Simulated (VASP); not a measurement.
# CrI (Pnma) in VASP: single point with PBE

Aim: the single point of CrI with PBE.

Everything below comes from runs of VASP 6.6.1. Logs are shortened: lines on timing, memory, paths and dates and some standing lists are left out, and cuts for length are marked.

## (1) The cell of the first run

Symmetry: Pnma, No. 62, orthorhombic system. Conventional cell: a = 6.241 Å, b = 3.972 Å, c = 6.712 Å, α = 90.00°, β = 90.00°, γ = 90.00°. Within 3.3 Å of Cr (site symmetry m) lie 6 I at 2.44 to 2.94 Å and 4 Cr at 3.22 to 3.23 Å. I (site symmetry m) has 6 Cr at 2.44 to 2.94 Å within 3.2 Å.

## (2) Single point, PBE

INCAR reads:

```
SYSTEM = CrI
ALGO     = Normal         ! electronic algorithm
EDIFF    = 1E-7           ! SCF threshold, eV
ENCUT    = 520            ! plane-wave cutoff, eV
GGA      = PE             ! functional
ISIF     = 2              ! what is computed and relaxed
ISMEAR   = -1             ! smearing method
LASPH    = .True.         ! aspherical terms in the spheres
LCHARG   = .False.        ! write CHGCAR
LREAL    = .False.        ! projectors in reciprocal space
LWAVE    = .False.        ! write WAVECAR
NBANDS   = 48             ! bands
NELM     = 60             ! most SCF steps
PREC     = Accurate       ! precision mode
SIGMA    = 0.0213         ! smearing width, eV
```

KPOINTS reads:

```
k-points
0
Gamma
  5 6 9
  0 0 0
```

POSCAR reads:

```
CrI
1.0
    6.7120440000      0.0000000000      0.0000000000
    0.0000000000      6.2410230000      0.0000000000
    0.0000000000      0.0000000000      3.9715600000
Cr I
4 4
Direct
    0.1890000000      0.0020000000      0.2500000000
    0.8110000000      0.9980000000      0.7500000000
    0.6890000000      0.4980000000      0.7500000000
    0.3110000000      0.5020000000      0.2500000000
    0.5720000000      0.2310000000      0.2500000000
    0.4280000000      0.7690000000      0.7500000000
    0.0720000000      0.2690000000      0.7500000000
    0.9280000000      0.7310000000      0.2500000000
```

Potentials or basis: VASP PAW PBE potentials, release 64 (Cr_pv, I).

On the command line:

```bash
$ cat potpaw_PBE.64/Cr_pv/POTCAR potpaw_PBE.64/I/POTCAR > POTCAR
$ mpirun -np 1 vasp_std > vasp.out
```

OUTCAR:

```text
SYSTEM = CrI
   EDIFF = 1E-7
   ENCUT = 520
   GGA = PE
   ISIF = 2
   ISMEAR = -1
   LASPH = .True.
   LREAL = .False.
   NELM = 60
   PREC = Accurate

 ion  position               nearest neighbor table
   1  0.189  0.002  0.250-   8 2.44   7 2.71   7 2.71   6 2.94   6 2.94   5 2.94
   2  0.811  0.998  0.750-   7 2.44   8 2.71   8 2.71   5 2.94   5 2.94   6 2.94
   3  0.689  0.498  0.750-   6 2.44   5 2.71   5 2.71   8 2.94   8 2.94   7 2.94
   4  0.311  0.502  0.250-   5 2.44   6 2.71   6 2.71   7 2.94   7 2.94   8 2.94
   5  0.572  0.231  0.250-   4 2.44   3 2.71   3 2.71   2 2.94   2 2.94   1 2.94
   6  0.428  0.769  0.750-   3 2.44   4 2.71   4 2.71   1 2.94   1 2.94   2 2.94
   7  0.072  0.269  0.750-   2 2.44   1 2.71   1 2.71   4 2.94   4 2.94   3 2.94
   8  0.928  0.731  0.250-   1 2.44   2 2.71   2 2.71   3 2.94   3 2.94   4 2.94

  LATTYP: Found a simple orthorhombic cell.
 ALAT       =     3.9715600000
 B/A-ratio  =     1.5714286074
 C/A-ratio  =     1.6900270926

  Lattice vectors:

 A1 = (   0.0000000000,   0.0000000000,  -3.9715600000)
 A2 = (   0.0000000000,   6.2410230000,   0.0000000000)
 A3 = (   6.7120440000,   0.0000000000,   0.0000000000)

Analysis of symmetry for initial positions (statically):
=====================================================================
 Subroutine PRICEL returns:
 Original cell was already a primitive cell.

 Routine SETGRP: Setting up the symmetry group for a
 simple orthorhombic supercell.

 Subroutine GETGRP returns: Found  8 space group operations
 (whereof  2 operations were pure point group operations)
 out of a pool of  8 trial point group operations.

The static configuration has the point symmetry S_2 .
 The point group associated with its full space group is D_2h.

Analysis of symmetry for dynamics (positions and initial velocities):
=====================================================================
 Subroutine PRICEL returns:
 Original cell was already a primitive cell.

 Routine SETGRP: Setting up the symmetry group for a
 simple orthorhombic supercell.

 Subroutine GETGRP returns: Found  8 space group operations
 (whereof  2 operations were pure point group operations)
 out of a pool of  8 trial point group operations.

The dynamic configuration has the point symmetry S_2 .
 The point group associated with its full space group is D_2h.

 Subroutine INISYM returns: Found  8 space group operations
 (whereof  2 operations are pure point group operations),
 and found     1 'primitive' translations

----------------------------------------------------------------------------------------

                                     Primitive cell

  volume of cell :     166.3687

  direct lattice vectors                    reciprocal lattice vectors
     6.712044000  0.000000000  0.000000000     0.148985912  0.000000000  0.000000000
     0.000000000  6.241023000  0.000000000     0.000000000  0.160230142  0.000000000
     0.000000000  0.000000000  3.971560000     0.000000000  0.000000000  0.251790229

  length of vectors
     6.712044000  6.241023000  3.971560000     0.148985912  0.160230142  0.251790229

  position of ions in fractional coordinates (direct lattice)
     0.189000000  0.002000000  0.250000000
     0.811000000  0.998000000  0.750000000
     0.689000000  0.498000000  0.750000000
     0.311000000  0.502000000  0.250000000
     0.572000000  0.231000000  0.250000000
     0.428000000  0.769000000  0.750000000
     0.072000000  0.269000000  0.750000000
     0.928000000  0.731000000  0.250000000

  ion indices of the primitive-cell ions
   primitive index   ion index
                 1           1
                 2           2
                 3           3
                 4           4
                 5           5
                 6           6
                 7           7
                 8           8

----------------------------------------------------------------------------------------

 KPOINTS: k-points

Automatic generation of k-mesh.
 Grid dimensions read from file:
 generate k-points for:    5    6    9

 Generating k-lattice:

  Cartesian coordinates                     Fractional coordinates (reciprocal lattice)
     0.029797182  0.000000000  0.000000000     0.200000000  0.000000000  0.000000000
     0.000000000  0.026705024  0.000000000     0.000000000  0.166666667  0.000000000
     0.000000000  0.000000000  0.027976692     0.000000000  0.000000000  0.111111111

  Length of vectors
     0.029797182  0.026705024  0.027976692

  Shift w.r.t. Gamma in fractional coordinates (k-lattice)
     0.000000000  0.000000000  0.000000000

 Subroutine IBZKPT returns following result:
 ===========================================

 Found     60 irreducible k-points:

 Following reciprocal coordinates:
            Coordinates               Weight
  0.000000  0.000000  0.000000      1.000000
  0.200000  0.000000  0.000000      2.000000
  0.400000  0.000000  0.000000      2.000000
  0.000000  0.166667  0.000000      2.000000
  0.200000  0.166667  0.000000      4.000000
  0.400000  0.166667  0.000000      4.000000
[... 16 lines left out ...]
  0.200000  0.500000  0.111111      4.000000
  0.400000  0.500000  0.111111      4.000000
 [... further k-points ...]
   k-points           NKPTS =     60   k-points in BZ     NKDIM =     60   number of bands    NBANDS=     48
   number of dos      NEDOS =    301   number of ions     NIONS =      8
   total plane-waves  NPLWV =  72000
   dimension x,y,z NGX =    50 NGY =   48 NGZ =   30
   dimension x,y,z NGXF=   100 NGYF=   96 NGZF=   60
   ions per type =               4   4
   NGX,Y,Z   is equivalent  to a cutoff of  12.38, 12.79, 12.56 a.u.
   NGXF,Y,Z  is equivalent  to a cutoff of  24.77, 25.57, 25.12 a.u.
 SYSTEM =  CrI
   PREC   = accura    normal or accurate (medium, high low for compatibility)
   ISTART =      0    job   : 0-new  1-cont  2-samecut
   ICHARG =      2    charge: 1-file 2-atom 10-const
   ISPIN  =      1    spin polarized calculation?
   LNONCOLLINEAR =      F non collinear calculations
   LSORBIT =      F    spin-orbit coupling
   LASPH  =      T    aspherical Exc in radial PAW
   ENCUT  =  520.0 eV  38.22 Ry    6.18 a.u.  12.48 11.60  7.38*2*pi/ulx,y,z
   NELM   =     60;   NELMIN=  2; NELMDL= -5     # of ELM steps
   EDIFF  = 0.1E-06   stopping-criterion for ELM
   LREAL  =      F    real-space projection
   EDIFFG = 0.1E-05   stopping-criterion for IOM
   NSW    =      0    number of steps for IOM
   IBRION =     -1    ionic relax: 0-MD 1-quasi-New 2-CG
   NFREE  =      0    steps in history (QN), initial steepest desc. (CG)
   ISIF   =      2    stress and relaxation
   ISYM   =      2    0-nonsym 1-usesym 2-fastsym
   POTIM  = 0.5000    time-step for ionic-motion
   TEBEG  =    0.0;   TEEND  =   0.0 temperature during run
   PSTRESS=    0.0 pullay stress
   NELECT =      76.0000    total number of electrons
   NUPDOWN=      -1.0000    fix difference up-down
   EMIN   =  10.00;   EMAX   =-10.00  energy-range for DOS
   EFERMI =   0.00;   METHOD = LEGACY
   ISMEAR =    -1;   SIGMA  =   0.02  broadening in eV -4-tet -1-fermi 0-gaus
   EFERMI_NEDOS =   21; number of points for ismear=-14 and -15
   IALGO  =     38    algorithm
   IMIX   =      4    mixing-type and parameters
     AMIX     =   0.40;   BMIX     =  1.00
     AMIX_MAG =   1.60;   BMIX_MAG =  1.00
  volume/ion in A,a.u.               =      20.80       140.34
  Fermi-wavevector in a.u.,A,eV,Ry     =   1.260827  2.382617 21.628970  1.589684
  Thomas-Fermi vector in A             =   2.394317
   LORBIT       =      0    0 simple, 1 ext, 2 COOP (PROOUT), +10 PAW based schemes
   GGA     = PE    functional components
   LHFCALC =     F    Hartree Fock is set to
   AEXX    =    0.0000 exact exchange contribution
   IVDW    =     0    specifies the selected vdW correction
   LEPSILON=     F    determine dielectric tensor
   LRPA    =     F    only Hartree local field effects (RPA)
 non-spin polarized calculation
  energy-cutoff  :      520.00
  volume of cell :      166.37
 maximum number of plane-waves:      4517
 NGX is ok and might be reduce to    50
   NGX = 25   NGY = 23   NGZ = 15

 number of electron      76.0000026 magnetization

 Free energy of the ion-electron system (eV)
  ---------------------------------------------------
  ext. energy  EPLUGINS =         0.00000000
  ---------------------------------------------------
  free energy    TOTEN  =       -35.36140952 eV

  energy without entropy =      -35.32892905  energy(sigma->0) =      -35.34516929

 E-fermi :   9.6011     XC(G=0): -10.9216

 val. band max:        9.5991447402   @ k =   0.4000   0.3333   0.4444
 cond. band min:       9.6017362027   @ k =   0.2000   0.0000   0.1111
 fundamental gap:      0.0025914625
 Fermi energy:         9.6010998637

 k-point     1 :       0.0000    0.0000    0.0000
  band No.  band energies     occupation
      1     -33.3052      2.00000
      2     -33.2990      2.00000
      3     -33.2634      2.00000
      4     -33.2626      2.00000
      5     -33.2561      2.00000
      6     -33.2510      2.00000
[... 40 lines left out ...]
     47      11.0006      0.00000
     48      11.4692      0.00000

 k-point     2 :       0.2000    0.0000    0.0000
  band No.  band energies     occupation
      1     -33.3047      2.00000
      2     -33.2996      2.00000
      3     -33.2633      2.00000
      4     -33.2627      2.00000
      5     -33.2557      2.00000
      6     -33.2516      2.00000
[... 40 lines left out ...]
     47      11.0189      0.00000
     48      11.3858      0.00000

 k-point     3 :       0.4000    0.0000    0.0000
  band No.  band energies     occupation
      1     -33.3031      2.00000
      2     -33.3012      2.00000
      3     -33.2632      2.00000
      4     -33.2630      2.00000
      5     -33.2546      2.00000
      6     -33.2530      2.00000
[... 1060 lines left out ...]
     47      11.0720      0.00000
     48      11.0720      0.00000

 k-point    24 :       0.4000    0.5000    0.1111
  band No.  band energies     occupation
      1     -33.2840      2.00000
      2     -33.2840      2.00000
      3     -33.2804      2.00000
      4     -33.2804      2.00000
      5     -33.2541      2.00000
      6     -33.2541      2.00000
[... 40 lines left out ...]
     47      10.9453      0.00000
     48      10.9453      0.00000

 [... further k-points ...]

------------------------ aborting loop because EDIFF is reached ----------------------------------------

  FORCE on cell =-STRESS in cart. coord.  units (eV):
  Direction    XX          YY          ZZ          XY          YZ          ZX
  --------------------------------------------------------------------------------------
  -------------------------------------------------------------------------------------
  Total        0.6403365     -2.5786117     -5.1241057      0.0000000      0.0000000      0.0000000
  in kB        6.1666195    -24.8327507    -49.3465680      0.0000000      0.0000000      0.0000000
  external PRESSURE =     -22.6708997 kB  Pullay stress =       0.0000000 kB

 VOLUME and BASIS-vectors are now :
 -----------------------------------------------------------------------------
  energy-cutoff  :      520.00
  volume of cell :      166.37
      direct lattice vectors                 reciprocal lattice vectors
     6.712044000  0.000000000  0.000000000     0.148985912  0.000000000  0.000000000
     0.000000000  6.241023000  0.000000000     0.000000000  0.160230142  0.000000000
     0.000000000  0.000000000  3.971560000     0.000000000  0.000000000  0.251790229

 POSITION                                       TOTAL-FORCE (eV/Angst)
 -----------------------------------------------------------------------------------
      1.26858      0.01248      0.99289         0.302122      0.882956     -0.000000
      5.44347      6.22854      2.97867        -0.302122     -0.882956      0.000000
      4.62460      3.10803      2.97867         0.302122     -0.882956     -0.000000
      2.08745      3.13299      0.99289        -0.302122      0.882956      0.000000
      3.83929      1.44168      0.99289         1.022186     -0.874556     -0.000000
      2.87275      4.79935      2.97867        -1.022186      0.874556      0.000000
      0.48327      1.67884      2.97867         1.022186      0.874556      0.000000
      6.22878      4.56219      0.99289        -1.022186     -0.874556     -0.000000
 -----------------------------------------------------------------------------------
    total drift:                               -0.000000     -0.000000      0.000000

  FREE ENERGIE OF THE ION-ELECTRON SYSTEM (eV)
  ---------------------------------------------------
  free  energy   TOTEN  =       -35.3614095202 eV

  energy  without entropy=      -35.3289290521  energy(sigma->0) =      -35.34516929
```

Wall time 16 min (1 thread of AMD EPYC 7R13, shared host); peak memory 0.46 GiB.

What came out:

```
Free energy            : -35.3614 eV
Pressure               : -2.3 GPa
Largest force          : 1.345 eV/Å
Band gap on the k mesh : zero (bands 38 and 39 overlap by 0.23 eV)
```

Forces on the atoms (eV/Å):
```
Cr   0.302  0.883  0.000
Cr  -0.302 -0.883  0.000
Cr   0.302 -0.883  0.000
Cr  -0.302  0.883  0.000
I    1.022 -0.875  0.000
I   -1.022  0.875  0.000
I    1.022  0.875  0.000
I   -1.022 -0.875  0.000
```

Stress tensor (GPa, compression positive):
```
 0.62  0.00  0.00
 0.00 -2.48  0.00
 0.00  0.00 -4.93
```

Caveat: spin-orbit coupling is left out, which moves the levels of the heavy elements; the run has no spin polarisation; semilocal functionals often make such compounds metallic where correlation or magnetic order opens a gap, which also shifts bond lengths; forces of over 1 eV/Å act on the atoms, so gaps and moduli don't describe the material at rest.
